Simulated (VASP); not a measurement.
# SnTe3 (Pm-3m) in VASP: a series of runs, part 3 of 3

VASP 6.6.1.

## 5. Relaxation of cell and atoms, PBEsol, target pressure 20 GPa, at which the enthalpy is minimised

This run uses another cell than the first one, of 28.70 Å³/atom.

The input, INCAR:

```
  ALGO = Normal
  EDIFF = 1E-7
  EDIFFG = -0.02
  ENCUT = 500
  GGA = PS
  GGA_COMPAT = False
  IBRION = 2
  ISIF = 3
  ISMEAR = -1
  LASPH = True
  LCHARG = False
  LREAL = False
  LWAVE = False
  NELM = 120
  NELMIN = 4
  NSW = 60
  PREC = Accurate
  PSTRESS = 200.0
  SIGMA = 0.01
```

The input, KPOINTS:

```
k-points
0
Gamma
  5 5 5
```

The input, POSCAR:

```
SnTe3
1.0
    4.8600000000      0.0000000000      0.0000000000
    0.0000000000      4.8600000000      0.0000000000
    0.0000000000      0.0000000000      4.8600000000
Sn Te
1 3
Direct
    0.0000000000      0.0000000000      0.0000000000
    0.0000000000      0.5000000000      0.5000000000
    0.5000000000      0.0000000000      0.5000000000
    0.5000000000      0.5000000000      0.0000000000
```

Potentials or basis: VASP PAW PBE potentials, release 64 (Sn_d, Te).

Started as:

```console
> cat potpaw_PBE.64/Sn_d/POTCAR potpaw_PBE.64/Te/POTCAR > POTCAR
> mpirun -np 1 vasp_std > vasp.out
```

OUTCAR:

```text
EDIFF = 1E-7
   EDIFFG = -0.02
   ENCUT = 500
   GGA = PS
   IBRION = 2
   ISIF = 3
   ISMEAR = -1
   LASPH = True
   LREAL = False
   NELM = 120
   NELMIN = 4
   NSW = 60
   PREC = Accurate
   PSTRESS = 200.0

 ion  position               nearest neighbor table
   1  0.000  0.000  0.000-   2 3.44   3 3.44   4 3.44   2 3.44   3 3.44   2 3.44   4 3.44   2 3.44
                             3 3.44   4 3.44   3 3.44   4 3.44
   2  0.000  0.500  0.500-   1 3.44   3 3.44   4 3.44   1 3.44   4 3.44   1 3.44   3 3.44   1 3.44
                             3 3.44   4 3.44   4 3.44   3 3.44
   3  0.500  0.000  0.500-   1 3.44   2 3.44   4 3.44   1 3.44   4 3.44   2 3.44   4 3.44   4 3.44
                             1 3.44   2 3.44   1 3.44   2 3.44
   4  0.500  0.500  0.000-   1 3.44   2 3.44   3 3.44   2 3.44   3 3.44   1 3.44   3 3.44   3 3.44
                             1 3.44   2 3.44   2 3.44   1 3.44

  LATTYP: Found a simple cubic cell.
 ALAT       =     4.8600000000

  Lattice vectors:

 A1 = (   4.8600000000,   0.0000000000,   0.0000000000)
 A2 = (   0.0000000000,   4.8600000000,   0.0000000000)
 A3 = (   0.0000000000,   0.0000000000,   4.8600000000)

[... 171 lines left out ...]
 Fermi energy:         7.6294142184

 k-point     1 :       0.0000    0.0000    0.0000
  band No.  band energies     occupation
      1     -14.1342      2.00000
      2     -14.1342      2.00000
      3     -14.1328      2.00000
      4     -14.1328      2.00000
      5     -14.1328      2.00000
      6      -5.8380      2.00000
[... 378 lines left out ...]
--------------------------------------- Ionic step        5  -------------------------------------------

 number of electron      31.9999986 magnetization

 Free energy of the ion-electron system (eV)
  ---------------------------------------------------
  ext. energy  EPLUGINS =         0.00000000
  ---------------------------------------------------
  free energy    TOTEN  =       -12.85073259 eV

  energy without entropy =      -12.85000172  energy(sigma->0) =      -12.85036716

 E-fermi :  11.5318     XC(G=0): -11.4114

 val. band max:       11.4584447108   @ k =   0.4000   0.4000   0.0000
 cond. band min:      11.5622558203   @ k =   0.2000   0.0000   0.0000
 fundamental gap:      0.1038111096
 Fermi energy:        11.5318130280

 k-point     1 :       0.0000    0.0000    0.0000
  band No.  band energies     occupation
      1     -10.0661      2.00000
      2     -10.0661      2.00000
      3     -10.0597      2.00000
      4     -10.0597      2.00000
      5     -10.0597      2.00000
      6      -4.2585      2.00000
[... 254 lines left out ...]
  energy  without entropy=      -12.8500017238  energy(sigma->0) =      -12.85036716

  enthalpy is  TOTEN    =        -1.8872342369 eV   P V=       10.9634983520

 reached required accuracy - stopping structural energy minimisation
```

OSZICAR:

```text
N       E                     dE             d eps       ncg     rms          rms(c)
DAV:   1     0.222860889680E+03    0.22286E+03   -0.13291E+04   400   0.154E+03
DAV:   2     0.115583911422E+02   -0.21130E+03   -0.20340E+03   420   0.343E+02
DAV:   3    -0.128987359336E+02   -0.24457E+02   -0.22284E+02   500   0.112E+02
[... 64 lines left out ...]
DAV:   4    -0.128507843000E+02    0.68059E-03   -0.13525E-03   520   0.424E-01    0.135E-01
DAV:   5    -0.128507345983E+02    0.49702E-04   -0.82368E-05   540   0.672E-02    0.644E-02
DAV:   6    -0.128507329728E+02    0.16256E-05   -0.38865E-06   448   0.169E-02    0.244E-02
DAV:   7    -0.128507326687E+02    0.30411E-06   -0.42823E-07   364   0.710E-03    0.218E-03
DAV:   8    -0.128507325888E+02    0.79819E-07   -0.19872E-08   224   0.146E-03
   5 F= -.18872342E+01 E0= -.18868688E+01  d E =-.223617E+01
```

CONTCAR:

```text
SnTe3
   1.00000000000000
     4.4450492867719715   -0.0000000000000000    0.0000000000000000
    -0.0000000000000000    4.4450492867719715    0.0000000000000000
    -0.0000000000000000   -0.0000000000000000    4.4450492867719715
  Sn              Te
     1     3
Direct
     0.0000000000000000    0.0000000000000000    0.0000000000000000
     0.0000000000000000    0.5000000000000000    0.5000000000000000
     0.5000000000000000    0.0000000000000000    0.5000000000000000
     0.5000000000000000    0.5000000000000000    0.0000000000000000

  0.00000000E+00  0.00000000E+00  0.00000000E+00
  0.00000000E+00  0.00000000E+00  0.00000000E+00
  0.00000000E+00  0.00000000E+00  0.00000000E+00
  0.00000000E+00  0.00000000E+00  0.00000000E+00
```

It took 88 s on 1 thread of Intel Xeon 8481C, shared host; peak memory 0.23 GiB.

What came out:

| Quantity | Value |
| --- | --- |
| Free energy | -12.8507 eV |
| Relaxed volume | 21.96 Å³/atom |
| Relaxed cell | a = 4.445 Å, b = 4.445 Å, c = 4.445 Å, α = 90.00°, β = 90.00°, γ = 90.00° |
| Space group after relaxing (to 0.1 Å) | Pm-3m (No. 221) |
| Energy change on relaxing (the run minimises the enthalpy) | +282.4 meV/atom |
| Ionic steps | 5 |
| Pressure after relaxing | 20.0 GPa |
| Band gap on the k mesh | zero (bands 16 and 17 overlap by 2.69 eV) |

The path:
```
step  energy change (eV)  largest force (eV/Å)  pressure (GPa)  volume (Å³)
   1              0.0000                0.0000           -2.06       114.79
   2             11.3088                0.0000          130.32        60.86
   3              0.8301                0.0000           16.06        90.50
   4              1.0115                0.0000           18.49        88.81
   5              1.1297                0.0000           20.04        87.83
```

Final structure:
```xyz
4
Lattice="4.4450 0.0000 0.0000 0.0000 4.4450 0.0000 0.0000 0.0000 4.4450" Properties=species:S:1:pos:R:3 pbc="T T T"
Sn    0.0000    0.0000    0.0000
Te    0.0000    2.2225    2.2225
Te    2.2225    0.0000    2.2225
Te    2.2225    2.2225    0.0000
```

Caveat: the cell is relaxed towards a set pressure, so the run minimises the enthalpy, not the energy; the volume moved by over 15 % at a fixed basis, so the end points are rough; the PAW data sets were made with another functional, which shifts forces and pressure a little; spin-orbit coupling is left out, which moves the levels of the heavy elements.

## 6. Summary

| task | cell | k mesh | gap on the mesh (eV) | pressure (GPa) |
| --- | --- | --- | --- | --- |
| relaxation of cell and atoms | relaxed to 10 GPa from a = 5.310 Å, 4 atoms, atomic positions A | 4 × 4 × 4 | none | 10.0 |
| single point | a = 4.676 Å, 4 atoms, atomic positions B | 5 × 5 × 5 | none | 5.0 |
| single point | a = 4.444 Å, 4 atoms, atomic positions B | 5 × 5 × 5 | none | 20.1 |
| relaxation of cell and atoms | relaxed to 20 GPa from a = 4.860 Å, 4 atoms, atomic positions B | 5 × 5 × 5 | none | 20.0 |

Alike in all rows: level PBEsol; potentials or basis VASP PAW PBE potentials, release 64 (Sn_d, Te); no spin polarisation; cutoff (eV) 500; smearing fermi-dirac 0.01 eV.

Caveats: the PAW data sets were made with another functional, which shifts forces and pressure a little; spin-orbit coupling is left out, which moves the levels of the heavy elements; the cell is relaxed towards a set pressure, so the run minimises the enthalpy, not the energy (at least some runs); the cell stands under pressure (at least some runs); the volume moved by over 15 % at a fixed basis, so the end points are rough (at least some runs).

Absolute energies hang on the potentials; compare differences alone.

The gap in the log of VASP goes by the Fermi energy; the results here count the filled bands.